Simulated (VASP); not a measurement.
Input of a VASP 6.6.1 run:

INCAR

```
ALGO = Normal
DIPOL = 0.5 0.5 0.500
EDIFF = 1E-6
ENCUT = 400
GGA = PE
GGA_COMPAT = False
IDIPOL = 3
ISIF = 2
ISMEAR = 0
IVDW = 12
LASPH = True
LCHARG = False
LDIPOL = True
LREAL = False
LWAVE = False
NBANDS = 19
NELM = 120
NELMDL = -8
PREC = Accurate
SIGMA = 0.02
```

KPOINTS

```
k-points
0
Gamma
  9 9 1
```

Contents of POSCAR:

```
ZrS2
1.0
    3.3650000000      0.0000000000      0.0000000000
   -1.6825000000      2.9141754837      0.0000000000
    0.0000000000      0.0000000000     32.0000000000
Zr S
1 2
Direct
    0.0000000000      0.0000000000      0.5000000000
    0.3333333333      0.6666666667      0.5481718750
    0.3333333333      0.6666666667      0.4518281250
```

Potentials or basis: VASP PAW PBE potentials, release 64 (Zr_sv, S).

Run with:

```console
$ cat potpaw_PBE.64/Zr_sv/POTCAR potpaw_PBE.64/S/POTCAR > POTCAR
$ mpirun -np 1 vasp_std > vasp.out
```

**Question.** Predict the dispersion energy per atom.

**Answer.** -0.286 eV.

**Question.** Predict the band gap on the k mesh.

**Answer.** 0.92 eV (least direct gap 1.23 eV).

Forces in eV/Å, atoms in the order of the input:
```
Zr   0.000  0.000  0.000
S    0.000  0.000  1.476
S    0.000  0.000 -1.476
```

Cost: the PBE+D3(BJ) single point behind this (3 atoms in its input) took 63 s on one MPI rank of Intel Xeon (Emerald Rapids). The host was shared with other jobs, which can slow a run.
